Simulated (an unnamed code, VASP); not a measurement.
Sc: VASP beside the unnamed code

File INCAR:

```
SYSTEM = Sc
PREC = Accurate
ENCUT = 500
EDIFF = 1E-6
ISMEAR = 0
SIGMA = 0.1
LREAL = .False.
LASPH = .True.
NELM = 120
ALGO = Normal
ISIF = 2
LWAVE = .False.
LCHARG = .False.
GGA = PE
NBANDS = 12
GGA_COMPAT = .False.
```

Contents of KPOINTS:

```
regular mesh
0
Gamma
  8 8 8
  0 0 0
```

Contents of POSCAR:

```
Sc
1.0
   -1.7062460310      1.7062460310      2.6675200129
    1.7062460310     -1.7062460310      2.6675200129
    1.7062460310      1.7062460310     -2.6675200129
Sc
1
Direct
    0.0000000000      0.0000000000      0.0000000000
```

Input for the unnamed code:

```yaml
crystal:
  lattice:
    - [-1.706246031, 1.706246031, 2.6675200129]
    - [1.706246031, -1.706246031, 2.6675200129]
    - [1.706246031, 1.706246031, -2.6675200129]
  atoms:
    - { symbol: Sc, position: [0.0, 0.0, 0.0] }
basis:
  ecutwfc: 420
kpoints:
  mp_grid: { grid: [8, 8, 8] }
hamiltonian:
  xc: pbe
scf:
  occupations: { method: gaussian, width: 0.1 }
output:
  forces: true
  stress: true
  eigenvalues: true
```

Change from the starting cell: Ga replaced by Sc, lengths x 1.236, strained.

Alike in both runs: task single point; functional PBE; k mesh 8 × 8 × 8; occupations gaussian, width 0.1 eV; no spin polarisation.

|  | VASP | unnamed code |
| --- | --- | --- |
| version | VASP 6.6.1 | unnamed code |
| potentials or method | VASP PAW PBE potentials, release 64 (Sc_sv) | scalar-relativistic, plane waves, PAW |
| plane-wave cutoff (eV) | 500 | 420 |
| valence electrons in the cell | 11 | 11 |

```tsv
	VASP	unnamed code	unnamed code less VASP
gap on the k mesh at the Fermi level (eV)	none	none	-
pressure (GPa)	-8.1	-8.1	0.00
traceless stress, the component that is largest in VASP (GPa)	-1.83	-1.83	+0.001
```

A gap of «none» marks a metal or a gap that the smearing closes. With one functional, cell and mesh, what is left measures potentials, basis and numerics.
